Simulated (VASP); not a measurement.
Write the native input for VASP 6.6.1 that does the following.

```yaml
Task: single point
Functional: PBEsol
Potentials_or_basis: VASP PAW PBE potentials, release 64 (Ni_sv_GW, O)
Cutoff: 700 eV
k_mesh: 12 × 12 × 6
Occupations: gaussian, width 0.05 eV
Spin: no spin polarisation
Dipole_correction: no
Further_INCAR_settings: ALGO = Normal; EDIFF = 1e-06; NBANDS = 22
```

The structure of NiO2 lies in POSCAR:

```
NiO2
1.0
    2.7134934025      0.0000000000      0.0000000000
   -1.3567467013      2.3499542196      0.0000000000
    0.0000000000      0.0000000000      5.2343287735
Ni O
1 2
Direct
    0.0000000000      0.0000000000      0.5000000000
    0.6666666667      0.3333333333      0.6876599244
    0.3333333333      0.6666666667      0.3123400756
```

This cell differs from its parent crystal: c/a of the conventional cell at fixed volume 1.9290.

One way to write it, as run:

INCAR

```
SYSTEM = NiO2
PREC = Accurate ; ENCUT = 700
EDIFF = 1E-6 ; ISMEAR = 0
SIGMA = 0.05 ; LREAL = .False.
LASPH = .True. ; NELM = 120
ALGO = Normal ; ISIF = 2
LWAVE = .False. ; LCHARG = .False.
GGA = PS ; NBANDS = 22
GGA_COMPAT = .False.
```

KPOINTS

```
Automatic mesh
0
Gamma
  12 12 6
  0 0 0
```

Potentials or basis: VASP PAW PBE potentials, release 64 (Ni_sv_GW, O).

The run is started by

```sh
$ cat potpaw_PBE.64/Ni_sv_GW/POTCAR potpaw_PBE.64/O/POTCAR > POTCAR
$ mpirun -np 1 vasp_std > vasp.out
```

Results of the run:

```
Pressure               : 4.5 GPa
Largest force          : 0.258 eV/Å
Band gap on the k mesh : 1.22 eV (least direct gap 1.39 eV)
```

Caveat: the stress differs along the axes, from -3 to 8 GPa; the PAW data sets were made with another functional, which shifts forces and pressure a little; the run has no spin polarisation.

It took 43 s on 1 thread of Intel(R) Xeon(R) 6975P-C (Granite Rapids) (shared host), peak memory 0.27 GiB.
